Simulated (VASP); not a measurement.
Na:

```
Na
1.0
     5.39000    0.00000    0.00000
     0.00000    5.39000    0.00000
     0.00000    0.00000    5.39000
Na
4
Direct
  0.00000 0.00000 0.00000
  0.00000 0.50000 0.50000
  0.50000 0.00000 0.50000
  0.50000 0.50000 0.00000
```

This isn't the form of Na at room conditions, which is bcc.

```yaml
Program: VASP 6.6.1
Task: relaxation of cell and atoms
Functional: PBEsol
Potentials_or_basis: VASP PAW PBE potentials, release 64 (Na_pv)
Cutoff: 600 eV
k_mesh: 4 × 4 × 4
Occupations: methfessel-paxton, width 0.1 eV
Spin: no spin polarisation
```

At the start: pressure -0.5 GPa; volume 39.15 Å³/atom.

Task: Where does the relaxation end?

Result: Over 3 steps the energy falls by 4.2 meV/atom and the volume is 36.67 Å³/atom (-6.3 %); space group Fm-3m (No. 225, to 0.1 Å) before and after.

The path:
```
step  energy change (eV)  largest force (eV/Å)  pressure (GPa)  volume (Å³)
   1              0.0000                0.0000           -0.47       156.59
   2             -0.0069                0.0000           -0.38       153.99
   3             -0.0167                0.0000           -0.05       146.67
```

Final structure:
```
Na
1.0
     5.27362    0.00000    0.00000
     0.00000    5.27362    0.00000
     0.00000    0.00000    5.27362
Na
4
Direct
  0.00000 0.00000 0.00000
  0.00000 0.50000 0.50000
  0.50000 0.00000 0.50000
  0.50000 0.50000 0.00000
```

Caveat: the PAW data sets were made with another functional, which shifts forces and pressure a little.

Timing: the PBEsol cell relaxation behind this (4 atoms in its input) took 90 s of wall time on one MPI rank of Intel Xeon 6975P-C (Granite Rapids). Launch command: `mpirun -np 1 vasp_std > vasp.out`. The host was shared with other jobs.
